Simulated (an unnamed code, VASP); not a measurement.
**Two plane-wave programs on CaF2**

```
Ca F
1.0
     0.00000    2.75522    2.85165
     2.75522    0.00000    2.85165
     2.75522    2.75522    0.00000
Ca F
1 2
Direct
  0.00000 0.00000 0.00000
  0.25000 0.25000 0.25000
  0.75000 0.75000 0.75000
```

Change from the starting cell: strain +0.0350 x Voigt [0, 0, 1, 0, 0, 0], atoms carried along.

Alike in both runs: task single point; functional PBE; k mesh 8 × 8 × 8; occupations gaussian, width 0.05 eV; no spin polarisation.

|  | VASP | unnamed code |
| --- | --- | --- |
| version | VASP 6.6.1 | unnamed code |
| potentials or method | VASP PAW PBE potentials, release 64 (Ca_sv, F), cutoff 600 eV | scalar-relativistic, plane waves, PAW |
| valence electrons in the cell | 24 | 24 |

VASP gave:

* gap on the k mesh at the Fermi level (eV): 6.84
* least direct gap on the mesh (eV): 7.07
* pressure (GPa): -2.3
* traceless stress, the component that is largest in VASP (GPa): -2.54

**Question.** Which values does the unnamed code return?

**Answer.** gap on the k mesh at the Fermi level (eV): 6.86; least direct gap on the mesh (eV): 7.09; pressure (GPa): -2.4; traceless stress, the component that is largest in VASP (GPa): -2.56.

How long it took:

|  | VASP | unnamed code |
| --- | --- | --- |
| wall time | not given | 2.2 s |
| run on | 1 core | 1 thread |
| processor | Intel Xeon 8259CL | AMD EPYC 7R43 (Zen 3) |
| launch command | `mpirun -np 1 vasp_std > vasp.out` | `dft run input.yaml --threads 1 --pin off --max-ram 2560MiB --backend cpu --events-out ev --progress --plain --runs-dir out` |

Each run was timed once on a host shared with other jobs, which can slow it. A run may also have computed things that aren't shown. The unnamed code was a development build. These times show the scale of the cost.
